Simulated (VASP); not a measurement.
# Zr2O3 (Pn-3m) in VASP: further runs

Runs on Zr2O3. Level: PBE. Tasks: single point.

Program: VASP 6.6.1. These are calculated values, not measurements. Logs are shortened: lines on timing, memory, paths and dates and some standing lists are left out, and cuts for length are marked.

## 1. The cell of the first run

Symmetry: Pn-3m, No. 224, cubic system. The conventional cell has a = 5.136 Å, b = 5.136 Å, c = 5.136 Å, α = 90.00°, β = 90.00°, γ = 90.00°. Zr (site symmetry -3m) has 6 O at 2.22 Å within 2.9 Å. O (site symmetry -42m) has 4 Zr at 2.22 Å and 4 O at 2.57 Å within 2.9 Å.

## 2. Single point, PBE

File INCAR:

```
PREC = Accurate
ENCUT = 520
EDIFF = 1E-6
ISMEAR = -1
SIGMA = 0.06122561905347299
LREAL = False
LASPH = True
NELM = 60
ALGO = Normal
ISIF = 2
LWAVE = False
LCHARG = False
GGA = PE
NBANDS = 53
```

File KPOINTS:

```
regular mesh
0
Gamma
  11 11 11
```

File POSCAR:

```
Zr2O3
1.0
    5.1361387569      0.0000000000      0.0000000000
    0.0000000000      5.1361387569      0.0000000000
    0.0000000000      0.0000000000      5.1361387569
Zr O
4 6
Direct
    0.2500000000      0.2500000000      0.2500000000
    0.7500000000      0.7500000000      0.2500000000
    0.7500000000      0.2500000000      0.7500000000
    0.2500000000      0.7500000000      0.7500000000
    0.5000000000      0.0000000000      0.0000000000
    0.0000000000      0.5000000000      0.0000000000
    0.0000000000      0.0000000000      0.5000000000
    0.5000000000      0.5000000000      0.0000000000
    0.5000000000      0.0000000000      0.5000000000
    0.0000000000      0.5000000000      0.5000000000
```

Potentials or basis: VASP PAW PBE potentials, release 64 (Zr_sv, O).

Started as:

```
> cat potpaw_PBE.64/Zr_sv/POTCAR potpaw_PBE.64/O/POTCAR > POTCAR
> mpirun -np 1 vasp_std > vasp.out
```

OUTCAR:

```text
PREC = Accurate
   ENCUT = 520
   EDIFF = 1E-6
   ISMEAR = -1
   LREAL = False
   LASPH = True
   NELM = 60
   ISIF = 2
   GGA = PE

 ion  position               nearest neighbor table
   1  0.250  0.250  0.250-   5 2.22   6 2.22   7 2.22   8 2.22   9 2.22  10 2.22   2 3.63   3 3.63
                             4 3.63   3 3.63   4 3.63   2 3.63   4 3.63   4 3.63   2 3.63   3 3.63
   2  0.750  0.750  0.250-   5 2.22   6 2.22   7 2.22   8 2.22   9 2.22  10 2.22   1 3.63   3 3.63
                             4 3.63   3 3.63   4 3.63   1 3.63   3 3.63   3 3.63   1 3.63   4 3.63
   3  0.750  0.250  0.750-   5 2.22   6 2.22   7 2.22   8 2.22   9 2.22  10 2.22   1 3.63   2 3.63
                             4 3.63   1 3.63   2 3.63   2 3.63   4 3.63   2 3.63   1 3.63   4 3.63
   4  0.250  0.750  0.750-   5 2.22   6 2.22   7 2.22   8 2.22   9 2.22  10 2.22   1 3.63   2 3.63
                             3 3.63   1 3.63   2 3.63   1 3.63   3 3.63   1 3.63   2 3.63   3 3.63
   5  0.500  0.000  0.000-   1 2.22   2 2.22   3 2.22   4 2.22
   6  0.000  0.500  0.000-   1 2.22   2 2.22   3 2.22   4 2.22
   7  0.000  0.000  0.500-   1 2.22   2 2.22   3 2.22   4 2.22
   8  0.500  0.500  0.000-   1 2.22   2 2.22   3 2.22   4 2.22
   9  0.500  0.000  0.500-   1 2.22   2 2.22   3 2.22   4 2.22
  10  0.000  0.500  0.500-   1 2.22   2 2.22   3 2.22   4 2.22

  LATTYP: Found a simple cubic cell.
 ALAT       =     5.1361387569

  Lattice vectors:

 A1 = (   5.1361387569,   0.0000000000,   0.0000000000)
 A2 = (   0.0000000000,   5.1361387569,   0.0000000000)
 A3 = (   0.0000000000,   0.0000000000,   5.1361387569)

Analysis of symmetry for initial positions (statically):
=====================================================================
 Subroutine PRICEL returns:
 Original cell was already a primitive cell.

 Routine SETGRP: Setting up the symmetry group for a
 simple cubic supercell.

 Subroutine GETGRP returns: Found 48 space group operations
 (whereof 24 operations were pure point group operations)
 out of a pool of 48 trial point group operations.

The static configuration has the point symmetry T_d .
 The point group associated with its full space group is O_h .

Analysis of symmetry for dynamics (positions and initial velocities):
=====================================================================
 Subroutine PRICEL returns:
 Original cell was already a primitive cell.

 Routine SETGRP: Setting up the symmetry group for a
 simple cubic supercell.

 Subroutine GETGRP returns: Found 48 space group operations
 (whereof 24 operations were pure point group operations)
 out of a pool of 48 trial point group operations.

The dynamic configuration has the point symmetry T_d .
 The point group associated with its full space group is O_h .

 Subroutine INISYM returns: Found 48 space group operations
 (whereof 24 operations are pure point group operations),
 and found     1 'primitive' translations

----------------------------------------------------------------------------------------

                                     Primitive cell

  volume of cell :     135.4909

  direct lattice vectors                    reciprocal lattice vectors
     5.136138757  0.000000000  0.000000000     0.194698790  0.000000000  0.000000000
     0.000000000  5.136138757  0.000000000     0.000000000  0.194698790  0.000000000
     0.000000000  0.000000000  5.136138757     0.000000000  0.000000000  0.194698790

  length of vectors
     5.136138757  5.136138757  5.136138757     0.194698790  0.194698790  0.194698790

  position of ions in fractional coordinates (direct lattice)
     0.250000000  0.250000000  0.250000000
     0.750000000  0.750000000  0.250000000
     0.750000000  0.250000000  0.750000000
     0.250000000  0.750000000  0.750000000
     0.500000000  0.000000000  0.000000000
     0.000000000  0.500000000  0.000000000
     0.000000000  0.000000000  0.500000000
     0.500000000  0.500000000  0.000000000
     0.500000000  0.000000000  0.500000000
     0.000000000  0.500000000  0.500000000

  ion indices of the primitive-cell ions
   primitive index   ion index
                 1           1
                 2           2
                 3           3
                 4           4
                 5           5
                 6           6
                 7           7
                 8           8
                 9           9
                10          10

----------------------------------------------------------------------------------------

 KPOINTS: regular mesh

Automatic generation of k-mesh.
 Grid dimensions read from file:
 generate k-points for:   11   11   11

 Generating k-lattice:

  Cartesian coordinates                     Fractional coordinates (reciprocal lattice)
     0.017699890  0.000000000  0.000000000     0.090909091  0.000000000  0.000000000
     0.000000000  0.017699890  0.000000000     0.000000000  0.090909091  0.000000000
     0.000000000  0.000000000  0.017699890     0.000000000  0.000000000  0.090909091

  Length of vectors
     0.017699890  0.017699890  0.017699890

  Shift w.r.t. Gamma in fractional coordinates (k-lattice)
     0.000000000  0.000000000  0.000000000

 Subroutine IBZKPT returns following result:
 ===========================================

 Found     56 irreducible k-points:

 Following reciprocal coordinates:
            Coordinates               Weight
  0.000000  0.000000  0.000000      1.000000
  0.090909  0.000000  0.000000      6.000000
  0.181818  0.000000  0.000000      6.000000
  0.272727  0.000000  0.000000      6.000000
  0.363636  0.000000  0.000000      6.000000
  0.454545  0.000000  0.000000      6.000000
[... 16 lines left out ...]
  0.181818  0.090909  0.090909     24.000000
  0.272727  0.090909  0.090909     24.000000
 [... further k-points ...]
   k-points           NKPTS =     56   k-points in BZ     NKDIM =     56   number of bands    NBANDS=     53
   number of dos      NEDOS =    301   number of ions     NIONS =     10
   total plane-waves  NPLWV =  64000
   dimension x,y,z NGX =    40 NGY =   40 NGZ =   40
   dimension x,y,z NGXF=    80 NGYF=   80 NGZF=   80
   ions per type =               4   6
   NGX,Y,Z   is equivalent  to a cutoff of  12.95, 12.95, 12.95 a.u.
   NGXF,Y,Z  is equivalent  to a cutoff of  25.89, 25.89, 25.89 a.u.
 SYSTEM =  unknown system
   PREC   = accura    normal or accurate (medium, high low for compatibility)
   ISTART =      0    job   : 0-new  1-cont  2-samecut
   ICHARG =      2    charge: 1-file 2-atom 10-const
   ISPIN  =      1    spin polarized calculation?
   LNONCOLLINEAR =      F non collinear calculations
   LSORBIT =      F    spin-orbit coupling
   LASPH  =      T    aspherical Exc in radial PAW
   ENCUT  =  520.0 eV  38.22 Ry    6.18 a.u.   9.55  9.55  9.55*2*pi/ulx,y,z
   NELM   =     60;   NELMIN=  2; NELMDL= -5     # of ELM steps
   EDIFF  = 0.1E-05   stopping-criterion for ELM
   LREAL  =      F    real-space projection
   EDIFFG = 0.1E-04   stopping-criterion for IOM
   NSW    =      0    number of steps for IOM
   IBRION =     -1    ionic relax: 0-MD 1-quasi-New 2-CG
   NFREE  =      0    steps in history (QN), initial steepest desc. (CG)
   ISIF   =      2    stress and relaxation
   ISYM   =      2    0-nonsym 1-usesym 2-fastsym
   POTIM  = 0.5000    time-step for ionic-motion
   TEBEG  =    0.0;   TEEND  =   0.0 temperature during run
   PSTRESS=    0.0 pullay stress
   NELECT =      84.0000    total number of electrons
   NUPDOWN=      -1.0000    fix difference up-down
   EMIN   =  10.00;   EMAX   =-10.00  energy-range for DOS
   EFERMI =   0.00;   METHOD = LEGACY
   ISMEAR =    -1;   SIGMA  =   0.06  broadening in eV -4-tet -1-fermi 0-gaus
   EFERMI_NEDOS =   21; number of points for ismear=-14 and -15
   IALGO  =     38    algorithm
   IMIX   =      4    mixing-type and parameters
     AMIX     =   0.40;   BMIX     =  1.00
     AMIX_MAG =   1.60;   BMIX_MAG =  1.00
  volume/ion in A,a.u.               =      13.55        91.43
  Fermi-wavevector in a.u.,A,eV,Ry     =   1.395933  2.637930 26.512699  1.948628
  Thomas-Fermi vector in A             =   2.519336
   LORBIT       =      0    0 simple, 1 ext, 2 COOP (PROOUT), +10 PAW based schemes
   GGA     = PE    functional components
   LHFCALC =     F    Hartree Fock is set to
   AEXX    =    0.0000 exact exchange contribution
   IVDW    =     0    specifies the selected vdW correction
   LEPSILON=     F    determine dielectric tensor
   LRPA    =     F    only Hartree local field effects (RPA)
 non-spin polarized calculation
  energy-cutoff  :      520.00
  volume of cell :      135.49
 maximum number of plane-waves:      3743
 NGX is ok and might be reduce to    40
   NGX = 19   NGY = 19   NGZ = 19

 number of electron      84.0000044 magnetization

 Free energy of the ion-electron system (eV)
  ---------------------------------------------------
  ext. energy  EPLUGINS =         0.00000000
  ---------------------------------------------------
  free energy    TOTEN  =       -93.47314876 eV

  energy without entropy =      -93.45715807  energy(sigma->0) =      -93.46515341

 E-fermi :   9.0501     XC(G=0): -11.0961

 val. band max:        9.0380084763   @ k =   0.4545   0.3636   0.3636
 cond. band min:       9.0521941966   @ k =   0.0909   0.0909   0.0909
 fundamental gap:      0.0141857203
 Fermi energy:         9.0500664187

 k-point     1 :       0.0000    0.0000    0.0000
  band No.  band energies     occupation
      1     -41.8087      2.00000
      2     -41.7586      2.00000
      3     -41.7586      2.00000
      4     -41.7586      2.00000
      5     -20.3677      2.00000
      6     -20.3677      2.00000
[... 45 lines left out ...]
     52      11.6567      0.00000
     53      11.6850      0.00000

 k-point     2 :       0.0909    0.0000    0.0000
  band No.  band energies     occupation
      1     -41.8077      2.00000
      2     -41.7596      2.00000
      3     -41.7586      2.00000
      4     -41.7586      2.00000
      5     -20.3579      2.00000
      6     -20.3563      2.00000
[... 45 lines left out ...]
     52      11.6286      0.00000
     53      11.9609      0.00000

 k-point     3 :       0.1818    0.0000    0.0000
  band No.  band energies     occupation
      1     -41.8048      2.00000
      2     -41.7626      2.00000
      3     -41.7586      2.00000
      4     -41.7586      2.00000
      5     -20.3290      2.00000
      6     -20.3229      2.00000
[... 45 lines left out ...]
     52      11.5664      0.00000
     53      12.0037      0.00000
[... 1065 lines left out ...]
 k-point    23 :       0.1818    0.0909    0.0909
  band No.  band energies     occupation
      1     -41.8029      2.00000
      2     -41.7624      2.00000
      3     -41.7597      2.00000
      4     -41.7594      2.00000
      5     -20.3105      2.00000
      6     -20.3070      2.00000
[... 45 lines left out ...]
     52      11.5193      0.00000
     53      12.1015      0.00000

 k-point    24 :       0.2727    0.0909    0.0909
  band No.  band energies     occupation
      1     -41.7984      2.00000
      2     -41.7669      2.00000
      3     -41.7597      2.00000
      4     -41.7594      2.00000
      5     -20.2680      2.00000
      6     -20.2587      2.00000
[... 45 lines left out ...]
     52      11.4542      0.00000
     53      12.1636      0.00000

 [... further k-points ...]

------------------------ aborting loop because EDIFF is reached ----------------------------------------

  FORCE on cell =-STRESS in cart. coord.  units (eV):
  Direction    XX          YY          ZZ          XY          YZ          ZX
  --------------------------------------------------------------------------------------
  -------------------------------------------------------------------------------------
  Total       -5.8569005     -5.8569005     -5.8569005      0.0000000      0.0000000      0.0000000
  in kB      -69.2577192    -69.2577192    -69.2577192      0.0000000      0.0000000      0.0000000
  external PRESSURE =     -69.2577192 kB  Pullay stress =       0.0000000 kB

 VOLUME and BASIS-vectors are now :
 -----------------------------------------------------------------------------
  energy-cutoff  :      520.00
  volume of cell :      135.49
      direct lattice vectors                 reciprocal lattice vectors
     5.136138757  0.000000000  0.000000000     0.194698790  0.000000000  0.000000000
     0.000000000  5.136138757  0.000000000     0.000000000  0.194698790  0.000000000
     0.000000000  0.000000000  5.136138757     0.000000000  0.000000000  0.194698790

 POSITION                                       TOTAL-FORCE (eV/Angst)
 -----------------------------------------------------------------------------------
      1.28403      1.28403      1.28403        -0.000000      0.000000      0.000000
      3.85210      3.85210      1.28403        -0.000000     -0.000000     -0.000000
      3.85210      1.28403      3.85210        -0.000000     -0.000000     -0.000000
      1.28403      3.85210      3.85210         0.000000      0.000000     -0.000000
      2.56807      0.00000      0.00000         0.000000      0.000000      0.000000
      0.00000      2.56807      0.00000         0.000000     -0.000000      0.000000
      0.00000      0.00000      2.56807         0.000000      0.000000      0.000000
      2.56807      2.56807      0.00000        -0.000000     -0.000000      0.000000
      2.56807      0.00000      2.56807         0.000000     -0.000000      0.000000
      0.00000      2.56807      2.56807         0.000000     -0.000000      0.000000
 -----------------------------------------------------------------------------------
    total drift:                               -0.000000      0.000000     -0.000000

  FREE ENERGIE OF THE ION-ELECTRON SYSTEM (eV)
  ---------------------------------------------------
  free  energy   TOTEN  =       -93.4731487583 eV

  energy  without entropy=      -93.4571580706  energy(sigma->0) =      -93.46515341
```

It took 11 min on 1 thread of Oxide Virtual Turin-like, shared host; peak memory 0.39 GiB.

Results:

- Free energy: -93.4731 eV
- Pressure: -6.9 GPa
- Band gap on the k mesh: zero (bands 42 and 43 overlap by 0.36 eV)

Levels at points of the mesh, in eV from the Fermi level:
| k point | band 38 | band 39 | band 40 | band 41 | band 42 | band 43 | band 44 | band 45 | band 46 | band 47 |
| --- | --- | --- | --- | --- | --- | --- | --- | --- | --- | --- |
| (0.00, 0.00, 0.00) | -3.46 | -3.36 | -3.36 | -3.36 | -0.14 | -0.14 | -0.14 | 0.60 | 0.60 | 1.46 |

Caveat: the cell stands under tension.

(Continued in part 2 of 2.)

The gap in the log of VASP goes by the Fermi energy; the results here count the filled bands.